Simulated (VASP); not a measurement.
# FeCo (Pm-3m) in VASP: relaxation of cell and atoms with PBE

Aim: the relaxation of cell and atoms of FeCo with PBE.

Program: VASP 6.6.1. These are calculated values, not measurements. Logs are shortened: lines on timing, memory, paths and dates and some standing lists are left out, and cuts for length are marked.

## 1. The cell of the first run

Symmetry: Pm-3m, No. 221, cubic system. The conventional cell has a = 2.852 Å, b = 2.852 Å, c = 2.852 Å, α = 90.00°, β = 90.00°, γ = 90.00°. Fe (site symmetry m-3m) has 8 Co at 2.47 Å and 6 Fe at 2.85 Å within 3.3 Å. Within 3.3 Å of Co (site symmetry m-3m) lie 8 Fe at 2.47 Å and 6 Co at 2.85 Å.

The cell was generated, and may not be a known phase.

## 2. Relaxation of cell and atoms, PBE, collinear spin, ferromagnetic start

Input file INCAR:

```
PREC = Accurate
ENCUT = 600
EDIFF = 1E-7
ISMEAR = 0
SIGMA = 0.1
LREAL = False
LASPH = True
NELM = 200
ALGO = Normal
ISIF = 3
LWAVE = False
LCHARG = False
ISPIN = 2
MAGMOM = 3.18 2.08
LORBIT = 11
LMAXMIX = 4
GGA = PE
IBRION = 2
NSW = 100
EDIFFG = -0.01
GGA_COMPAT = False
NELMIN = 4
```

Input file KPOINTS:

```
regular mesh
0
Gamma
  20 20 20
```

Input file POSCAR:

```
FeCo
1.0
    2.8518033233      0.0000000000      0.0000000000
    0.0000000000      2.8518033233      0.0000000000
    0.0000000000      0.0000000000      2.8518033233
Fe Co
1 1
Direct
    0.0000000000      0.0000000000      0.0000000000
    0.5000000000      0.5000000000      0.5000000000
```

Potentials or basis: VASP PAW PBE potentials, release 64 (Fe, Co).

On the command line:

```sh
cat potpaw_PBE.64/Fe/POTCAR potpaw_PBE.64/Co/POTCAR > POTCAR
mpirun -np 1 vasp_std > vasp.out
```

OUTCAR:

```text
PREC = Accurate
   ENCUT = 600
   EDIFF = 1E-7
   ISMEAR = 0
   LREAL = False
   LASPH = True
   NELM = 200
   ISIF = 3
   ISPIN = 2
   LORBIT = 11
   GGA = PE
   IBRION = 2
   NSW = 100
   EDIFFG = -0.01
   NELMIN = 4

 ion  position               nearest neighbor table
   1  0.000  0.000  0.000-   2 2.47   2 2.47   2 2.47   2 2.47   2 2.47   2 2.47   2 2.47   2 2.47

   2  0.500  0.500  0.500-   1 2.47   1 2.47   1 2.47   1 2.47   1 2.47   1 2.47   1 2.47   1 2.47

  LATTYP: Found a simple cubic cell.
 ALAT       =     2.8518033233

  Lattice vectors:

 A1 = (   2.8518033233,   0.0000000000,   0.0000000000)
 A2 = (   0.0000000000,   2.8518033233,   0.0000000000)
 A3 = (   0.0000000000,   0.0000000000,   2.8518033233)

Analysis of symmetry for initial positions (statically):
=====================================================================
 Subroutine PRICEL returns:
 Original cell was already a primitive cell.

 Routine SETGRP: Setting up the symmetry group for a
 simple cubic supercell.

 Subroutine GETGRP returns: Found 48 space group operations
 (whereof 48 operations were pure point group operations)
 out of a pool of 48 trial point group operations.

The static configuration has the point symmetry O_h .

Analysis of symmetry for dynamics (positions and initial velocities):
=====================================================================
 Subroutine PRICEL returns:
 Original cell was already a primitive cell.

 Routine SETGRP: Setting up the symmetry group for a
 simple cubic supercell.

 Subroutine GETGRP returns: Found 48 space group operations
 (whereof 48 operations were pure point group operations)
 out of a pool of 48 trial point group operations.

The dynamic configuration has the point symmetry O_h .

Analysis of structural, dynamic, and magnetic symmetry:
=====================================================================
 Subroutine PRICEL returns:
 Original cell was already a primitive cell.

 Routine SETGRP: Setting up the symmetry group for a
 simple cubic supercell.

 Subroutine GETGRP returns: Found 48 space group operations
 (whereof 48 operations were pure point group operations)
 out of a pool of 48 trial point group operations.

The overall configuration has the point symmetry O_h .

 Subroutine INISYM returns: Found 48 space group operations
 (whereof 48 operations are pure point group operations),
 and found     1 'primitive' translations

----------------------------------------------------------------------------------------

                                     Primitive cell

  volume of cell :      23.1931
[... 123 lines left out ...]
  energy-cutoff  :      600.00
  volume of cell :       23.19
 maximum number of plane-waves:       804
 NGX is ok and might be reduce to    24

--------------------------------------- Ionic step        1  -------------------------------------------

 number of electron      16.9999997 magnetization       4.5226307

 Free energy of the ion-electron system (eV)
  ---------------------------------------------------
  ext. energy  EPLUGINS =         0.00000000
  ---------------------------------------------------
  free energy    TOTEN  =       -15.40441800 eV

  energy without entropy =      -15.39695506  energy(sigma->0) =      -15.40068653

------------------------ aborting loop because EDIFF is reached ----------------------------------------

  FORCE on cell =-STRESS in cart. coord.  units (eV):
  Direction    XX          YY          ZZ          XY          YZ          ZX
  --------------------------------------------------------------------------------------
  -------------------------------------------------------------------------------------
  Total       -0.2867795     -0.2867795     -0.2867795      0.0000000      0.0000000     -0.0000000
  in kB      -19.8107071    -19.8107071    -19.8107071      0.0000000      0.0000000     -0.0000000
  external PRESSURE =     -19.8107071 kB  Pullay stress =       0.0000000 kB
[... 59 lines left out ...]
--------------------------------------- Ionic step        3  -------------------------------------------

 number of electron      17.0000000 magnetization       4.5066460

 Free energy of the ion-electron system (eV)
  ---------------------------------------------------
  ext. energy  EPLUGINS =         0.00000000
  ---------------------------------------------------
  free energy    TOTEN  =       -15.40596896 eV

  energy without entropy =      -15.39848748  energy(sigma->0) =      -15.40222822

 E-fermi :   8.1448     XC(G=0): -13.0658

 val. band max:        8.1416122262   @ k =   0.3500   0.2000   0.0500
 cond. band min:       8.1491654744   @ k =   0.3000   0.1000   0.0000
 fundamental gap:      0.0075532482
 Fermi energy:         8.1447510917

 spin component 1

 k-point     1 :       0.0000    0.0000    0.0000
  band No.  band energies     occupation
      1      -0.9066      1.00000
      2       2.7156      1.00000
      3       2.7156      1.00000
      4       5.0223      1.00000
      5       5.0223      1.00000
      6       5.0223      1.00000
      7       6.1173      1.00000
      8       6.1173      1.00000
      9       7.2253      1.00000
     10       7.2253      1.00000
     11       7.2253      1.00000
     12      17.2454      0.00000
     13      17.2454      0.00000
     14      17.2454      0.00000
[... 403 lines left out ...]
      4       4.8545      1.00000
      5       4.9893      1.00000
      6       5.4452      1.00000
      7       5.8594      1.00000
      8       6.2050      1.00000
      9       6.3783      1.00000
     10       6.5550      1.00000
     11       7.1905      1.00000
     12      13.5672      0.00000
     13      17.1540      0.00000
     14      18.9423      0.00000
     15      23.7263      0.00000

 [... further k-points ...]

 spin component 2

 k-point     1 :       0.0000    0.0000    0.0000
  band No.  band energies     occupation
      1      -0.7569      1.00000
      2       4.6021      1.00000
      3       4.6021      1.00000
      4       6.9414      1.00000
      5       6.9414      1.00000
      6       6.9414      1.00000
      7       8.9252      0.00000
      8       8.9253      0.00000
      9       9.6310      0.00000
     10       9.6310      0.00000
     11       9.6310      0.00000
     12      17.4993      0.00000
     13      17.4993      0.00000
     14      17.4993      0.00000
[... 444 lines left out ...]
  FREE ENERGIE OF THE ION-ELECTRON SYSTEM (eV)
  ---------------------------------------------------
  free  energy   TOTEN  =       -15.4059689649 eV

  energy  without entropy=      -15.3984874817  energy(sigma->0) =      -15.40222822

 reached required accuracy - stopping structural energy minimisation

 total charge

# of ion       s       p       d       tot
------------------------------------------
    1        0.474   0.529   6.155   7.158
    2        0.484   0.513   7.243   8.240
--------------------------------------------------
tot          0.958   1.042  13.398  15.399

 magnetization (x)

# of ion       s       p       d       tot
------------------------------------------
    1        0.001  -0.044   2.813   2.770
    2       -0.011  -0.054   1.821   1.756
--------------------------------------------------
tot         -0.010  -0.098   4.634   4.525
```

It took 2.9 min on 1 thread of Intel Xeon 6975P-C (Granite Rapids), shared host; peak memory 0.32 GiB.

What came out:

```
Free energy                                           : -15.4060 eV
Relaxed volume                                        : 11.47 Å³/atom
Relaxed cell                                          : a = 2.842 Å, b = 2.842 Å, c = 2.842 Å, α = 90.00°, β = 90.00°, γ = 90.00°
Space group after relaxing (to 0.1 Å)                 : Pm-3m (No. 221)
Energy gained by relaxing                             : 0.8 meV/atom
Ionic steps                                           : 3
Pressure after relaxing                               : 0.0 GPa
Net moment                                            : 4.51 μB per cell
Site moments                                          : Fe +2.77; Co +1.76 μB
Valence electrons inside the program's atomic spheres : Fe 7.16; Co 8.24
```

Step by step:
```csv
step,energy change (eV),largest force (eV/Å),pressure (GPa),volume (Å³)
1,0.0000,0.0000,-1.98,23.19
2,-0.0001,0.0000,1.99,22.72
3,-0.0016,0.0000,0.01,22.95
```

Final structure:
```yaml
crystal:
  lattice:
    - [2.84161, 0.00000, 0.00000]
    - [0.00000, 2.84161, 0.00000]
    - [0.00000, 0.00000, 2.84161]
  atoms:
    - { symbol: Fe, position: [0.00000, 0.00000, 0.00000] }
    - { symbol: Co, position: [0.50000, 0.50000, 0.50000] }
```

Levels at points of the mesh, in eV from the Fermi level:
Spin up:
| k point | band 7 | band 8 | band 9 | band 10 | band 11 | band 12 | band 13 | band 14 | band 15 |
| --- | --- | --- | --- | --- | --- | --- | --- | --- | --- |
| (0.00, 0.00, 0.00) | -2.03 | -2.03 | -0.92 | -0.92 | -0.92 | 9.10 | 9.10 | 9.10 | 14.69 |
| (0.50, 0.00, 0.00) | -2.61 | -2.61 | -2.10 | -1.98 | -0.91 | -0.63 | 15.98 | 15.98 | 16.16 |
| (0.50, 0.50, 0.00) | -1.89 | -1.77 | -0.68 | -0.68 | -0.16 | -0.16 | 6.08 | 6.27 | 17.72 |
| (0.50, 0.50, 0.50) | -1.92 | -1.92 | -1.73 | -1.73 | 7.62 | 7.62 | 7.62 | 7.70 | 7.70 |
Spin down:
```csv
k point,band 3,band 4,band 5,band 6,band 7,band 8,band 9,band 10
"(0.00, 0.00, 0.00)",-3.54,-1.20,-1.20,-1.20,0.78,0.78,1.49,1.49
"(0.50, 0.00, 0.00)",-1.68,-1.18,-1.17,-1.17,-0.41,-0.32,-0.32,0.64
"(0.50, 0.50, 0.00)",-2.33,-2.33,-0.08,-0.08,0.49,0.57,0.76,1.44
"(0.50, 0.50, 0.50)",-2.66,-2.26,-2.26,-2.26,0.60,0.60,1.49,1.49
```
